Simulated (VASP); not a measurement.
# AlAs (F-43m) in VASP: notebook, part 3 of 3

VASP 6.6.1. Earlier steps stand in the parts before.

## Step 4: Single point, r2SCAN

This run uses another cell than the first one, of 22.22 Å³/atom, 1.043 times its volume.

Input file POSCAR:

```
AlAs
1.0
    0.0000000000      2.8114034545      2.8114034545
    2.8114034545      0.0000000000      2.8114034545
    2.8114034545      2.8114034545      0.0000000000
As Al
1 1
Direct
    0.7500000000      0.7500000000      0.7500000000
    0.0000000000      0.0000000000      0.0000000000
```

Input file INCAR.step1:

```
SYSTEM = AlAs
ALGO     = Normal         ! electronic algorithm
EDIFF    = 1E-5           ! SCF threshold, eV
ENCUT    = 550            ! plane-wave cutoff, eV
GGA      = PE             ! functional
GGA_COMPAT= .FALSE.      
ISMEAR   = -1             ! smearing method
LASPH    = .TRUE.         ! aspherical terms in the spheres
LCHARG   = .FALSE.        ! write CHGCAR
LREAL    = .FALSE.        ! projectors in reciprocal space
LWAVE    = .TRUE.         ! write WAVECAR
NBANDS   = 11             ! bands
NELM     = 120            ! most SCF steps
PREC     = Accurate       ! precision mode
SIGMA    = 0.05           ! smearing width, eV
```

Input file INCAR.step2:

```
SYSTEM = AlAs
ALGO     = Normal         ! electronic algorithm
EDIFF    = 1E-6           ! SCF threshold, eV
ENCUT    = 550            ! plane-wave cutoff, eV
GGA_COMPAT= .FALSE.      
ISIF     = 2              ! what is computed and relaxed
ISMEAR   = -1             ! smearing method
ISTART   = 1            
LASPH    = .TRUE.         ! aspherical terms in the spheres
LCHARG   = .TRUE.         ! write CHGCAR
LELF     = .TRUE.         ! ELF
LMIXTAU  = .TRUE.       
LREAL    = .FALSE.        ! projectors in reciprocal space
LVHAR    = .TRUE.       
LWAVE    = .FALSE.        ! write WAVECAR
METAGGA  = R2SCAN         ! meta-GGA
NBANDS   = 11             ! bands
NELM     = 120            ! most SCF steps
PREC     = Accurate       ! precision mode
SIGMA    = 0.05           ! smearing width, eV
```

Input file KPOINTS:

```
k-points
0
G
  8 8 8
  0 0 0
```

Potentials or basis: VASP PAW PBE potentials, release 64 (As, Al).

The run is started by

```bash
> cat potpaw_PBE.64/As/POTCAR potpaw_PBE.64/Al/POTCAR > POTCAR
> cp INCAR.step1 INCAR
> mpirun -np 1 vasp_std > vasp.out
> cp INCAR.step2 INCAR
> mpirun -np 1 vasp_std > vasp.out
```

OUTCAR:

```text
SYSTEM = AlAs
   EDIFF = 1E-6
   ENCUT = 550
   ISIF = 2
   ISMEAR = -1
   ISTART = 1
   LASPH = .TRUE.
   LREAL = .FALSE.
   METAGGA = R2SCAN
   NELM = 120
   PREC = Accurate

 ion  position               nearest neighbor table
   1  0.750  0.750  0.750-   2 2.43   2 2.43   2 2.43   2 2.43
   2  0.000  0.000  0.000-   1 2.43   1 2.43   1 2.43   1 2.43

  LATTYP: Found a face centered cubic cell.
 ALAT       =     5.6228069090

  Lattice vectors:

 A1 = (   0.0000000000,   2.8114034545,   2.8114034545)
 A2 = (   2.8114034545,   0.0000000000,   2.8114034545)
 A3 = (   2.8114034545,   2.8114034545,   0.0000000000)

Analysis of symmetry for initial positions (statically):
=====================================================================
 Subroutine PRICEL returns:
 Original cell was already a primitive cell.

 Routine SETGRP: Setting up the symmetry group for a
 face centered cubic supercell.

 Subroutine GETGRP returns: Found 24 space group operations
 (whereof 24 operations were pure point group operations)
 out of a pool of 48 trial point group operations.

The static configuration has the point symmetry T_d .

Analysis of symmetry for dynamics (positions and initial velocities):
=====================================================================
 Subroutine PRICEL returns:
 Original cell was already a primitive cell.

 Routine SETGRP: Setting up the symmetry group for a
 face centered cubic supercell.

 Subroutine GETGRP returns: Found 24 space group operations
 (whereof 24 operations were pure point group operations)
 out of a pool of 48 trial point group operations.

The dynamic configuration has the point symmetry T_d .

 Subroutine INISYM returns: Found 24 space group operations
 (whereof 24 operations are pure point group operations),
 and found     1 'primitive' translations

----------------------------------------------------------------------------------------

                                     Primitive cell

  volume of cell :      44.4426

  direct lattice vectors                    reciprocal lattice vectors
     0.000000000  2.811403455  2.811403455    -0.177847117  0.177847117  0.177847117
[... 115 lines left out ...]
   LEPSILON=     F    determine dielectric tensor
   LRPA    =     F    only Hartree local field effects (RPA)
 non-spin polarized calculation
  energy-cutoff  :      550.00
  volume of cell :       44.44
 maximum number of plane-waves:      1316
   NGX = 15   NGY = 15   NGZ = 15

 number of electron       8.0000001 magnetization

 Free energy of the ion-electron system (eV)
  ---------------------------------------------------
  ext. energy  EPLUGINS =         0.00000000
  ---------------------------------------------------
  free energy    TOTEN  =       -22.68633347 eV

  energy without entropy =      -22.68633347  energy(sigma->0) =      -22.68633347

 E-fermi :   4.7205     XC(G=0):  -9.5293

 val. band max:        3.8383660351   @ k =   0.0000   0.0000   0.0000
 cond. band min:       5.5980501750   @ k =   0.5000   0.5000   0.0000
 fundamental gap:      1.7596841399
 Fermi energy:         4.7205111485

 k-point     1 :       0.0000    0.0000    0.0000
  band No.  band energies     occupation
      1      -8.5987      2.00000
      2       3.8384      2.00000
      3       3.8384      2.00000
      4       3.8384      2.00000
      5       6.7221      0.00000
      6       8.5879      0.00000
      7       8.5879      0.00000
      8       8.5879      0.00000
      9      13.3995      0.00000
     10      13.3995      0.00000
     11      13.7108      0.00000
[... 309 lines left out ...]
 k-point    24 :      -0.3750    0.2500    0.1250
  band No.  band energies     occupation
      1      -6.7796      2.00000
      2      -1.6057      2.00000
      3       1.0552      2.00000
      4       2.2259      2.00000
      5       7.9986      0.00000
      6       8.5774      0.00000
      7      11.1552      0.00000
      8      12.1430      0.00000
      9      12.9676      0.00000
     10      15.7077      0.00000
     11      17.1442      0.00000

 [... further k-points ...]

------------------------ aborting loop because EDIFF is reached ----------------------------------------

  FORCE on cell =-STRESS in cart. coord.  units (eV):
  Direction    XX          YY          ZZ          XY          YZ          ZX
  --------------------------------------------------------------------------------------
  -------------------------------------------------------------------------------------
  Total        0.6473452      0.6473452      0.6473452     -0.0000000      0.0000000      0.0000000
  in kB       23.3371066     23.3371066     23.3371066     -0.0000000      0.0000000      0.0000000
  external PRESSURE =      23.3371066 kB  Pullay stress =       0.0000000 kB

 VOLUME and BASIS-vectors are now :
 -----------------------------------------------------------------------------
  energy-cutoff  :      550.00
  volume of cell :       44.44
      direct lattice vectors                 reciprocal lattice vectors
     0.000000000  2.811403455  2.811403455    -0.177847117  0.177847117  0.177847117
     2.811403455  0.000000000  2.811403455     0.177847117 -0.177847117  0.177847117
     2.811403455  2.811403455  0.000000000     0.177847117  0.177847117 -0.177847117

 POSITION                                       TOTAL-FORCE (eV/Angst)
 -----------------------------------------------------------------------------------
      4.21711      4.21711      4.21711        -0.000000     -0.000000     -0.000000
      0.00000      0.00000      0.00000         0.000000      0.000000      0.000000
 -----------------------------------------------------------------------------------
    total drift:                               -0.000000     -0.000000     -0.000000

  FREE ENERGIE OF THE ION-ELECTRON SYSTEM (eV)
  ---------------------------------------------------
  free  energy   TOTEN  =       -22.6863334679 eV

  energy  without entropy=      -22.6863334674  energy(sigma->0) =      -22.68633347
```

It took 31 s on 1 thread of Intel Xeon 6975P-C (Granite Rapids), shared host; peak memory 0.17 GiB.

Results:

* Free energy: -22.6863 eV
* Pressure: 2.3 GPa
* Band gap on the k mesh: 1.76 eV, indirect (least direct gap 2.88 eV)

Caveat: the PAW data sets were made with another functional, which shifts forces and pressure a little. r2SCAN opens gaps a little over a GGA but as a rule still falls short of measured ones.

## Step 5: Single point, r2SCAN

This run uses another cell than the first one, of 23.13 Å³/atom, 1.085 times its volume.

Input file POSCAR:

```
AlAs
1.0
    0.0000000000      2.8491449171      2.8491449171
    2.8491449171      0.0000000000      2.8491449171
    2.8491449171      2.8491449171      0.0000000000
As Al
1 1
Direct
    0.7500000000      0.7500000000      0.7500000000
    0.0000000000      0.0000000000      0.0000000000
```

Input file INCAR.step1:

```
SYSTEM = AlAs
  PREC = Accurate
  ENCUT = 550
  ISMEAR = -1
  SIGMA = 0.05
  LREAL = .False.
  LASPH = .True.
  NELM = 120
  NBANDS = 11
  GGA = PE
  ALGO = Normal
  EDIFF = 1E-5
  LWAVE = .True.
  LCHARG = .False.
  GGA_COMPAT = .False.
```

Input file INCAR.step2:

```
SYSTEM = AlAs
  PREC = Accurate
  ENCUT = 550
  EDIFF = 1E-6
  ISMEAR = -1
  SIGMA = 0.05
  LREAL = .False.
  LASPH = .True.
  NELM = 120
  ALGO = Normal
  ISIF = 2
  LWAVE = .False.
  LCHARG = .False.
  METAGGA = R2SCAN
  LMIXTAU = .True.
  NBANDS = 11
  ISTART = 1
  GGA_COMPAT = .False.
```

Input file KPOINTS:

```
Automatic mesh
0
Gamma
  8 8 8
  0 0 0
```

The run is started by

```bash
> cat potpaw_PBE.64/As/POTCAR potpaw_PBE.64/Al/POTCAR > POTCAR
> cp INCAR.step1 INCAR
> mpirun -np 1 vasp_std > vasp.out
> cp INCAR.step2 INCAR
> mpirun -np 1 vasp_std > vasp.out
```

It took 27 s on 1 thread of Intel Xeon 6975P-C (Granite Rapids), shared host; peak memory 0.18 GiB.

The run converged. Its results:

| Quantity | Value |
| --- | --- |
| Free energy | -22.6940 eV |
| Pressure | -0.8 GPa |
| Band gap on the k mesh | 1.82 eV, indirect (least direct gap 2.54 eV) |

Levels at points of the mesh, in eV from the valence-band top:
| k point | band 1 | band 2 | band 3 | band 4 | band 5 | band 6 | band 7 | band 8 | band 9 |
| --- | --- | --- | --- | --- | --- | --- | --- | --- | --- |
| (0.00, 0.00, 0.00) | -12.21 | 0.00 | 0.00 | 0.00 | 2.54 | 4.67 | 4.67 | 4.67 | 9.48 |
| (0.50, 0.00, 0.00) | -10.77 | -5.61 | -0.84 | -0.84 | 2.57 | 5.09 | 5.09 | 8.35 | 11.90 |
| (0.50, 0.50, 0.00) | -10.21 | -5.47 | -2.20 | -2.20 | 1.82 | 2.68 | 11.02 | 11.02 | 12.48 |

Caveat: the PAW data sets were made with another functional, which shifts forces and pressure a little. A k mesh can miss the band edges.

## Step 6: Overview

```tsv
cell	gap on the mesh (eV)	pressure (GPa)
a = 3.921 Å, angles 60.0°, 2 atoms	1.69	6.2
a = 3.949 Å, angles 60.0°, 2 atoms	1.73	4.2
a = 3.976 Å, angles 60.0°, 2 atoms	1.76	2.3
a = 4.029 Å, angles 60.0°, 2 atoms	1.82	-0.8
```

Alike in all rows: task single point; level r2SCAN; potentials or basis VASP PAW PBE potentials, release 64 (As, Al); no spin polarisation; k mesh 8 × 8 × 8; cutoff (eV) 550; smearing fermi-dirac 0.05 eV.

Caveats: the PAW data sets were made with another functional, which shifts forces and pressure a little.

Total energies depend on the potentials used, so only differences within one code and one set of settings carry meaning.
